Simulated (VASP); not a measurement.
Nb16Au, 17 atoms in the cell. The cell holds a slab with vacuum, 17 atoms: a = 6.600 Å, b = 5.716 Å, c = 18.000 Å, α = 90.00°, β = 90.00°, γ = 54.74°. 

```yaml
Program: VASP 6.6.1
Task: relaxation of the atoms
Functional: PBE
Potentials_or_basis: VASP PAW PBE potentials, release 64 (Nb_sv, Au)
Cutoff: 520 eV
k_mesh: 2 × 2 × 1
Occupations: fermi-dirac, width 0.1 eV
Spin: no spin polarisation
Dipole_correction: no
Atoms_held_fixed_from_0: "[0, 1, 2, 3]"
Further_INCAR_settings: LREAL = Auto; ALGO = Normal; EDIFF = 1e-06; IBRION = 2; EDIFFG = -0.08; NSW = 45
```

Potentials or basis: VASP PAW PBE potentials, release 64 (Nb_sv, Au).

Command:

```bash
$ cat potpaw_PBE.64/Nb_sv/POTCAR potpaw_PBE.64/Au/POTCAR > POTCAR
$ mpirun -np 4 vasp_std > vasp.out
```

Hardware: 4 MPI ranks on Intel(R) Xeon(R) Platinum 8259CL CPU @ 2.50GHz (Skylake/Cascade Lake) (shared host).

Question: Estimate the wall time of this run.

Answer: It took 100 min on 4 MPI ranks on Intel(R) Xeon(R) Platinum 8259CL CPU @ 2.50GHz (Skylake/Cascade Lake) (shared host), peak memory 0.35 GiB a rank. Counts: scf iterations 422, k points 4, ion steps 34.
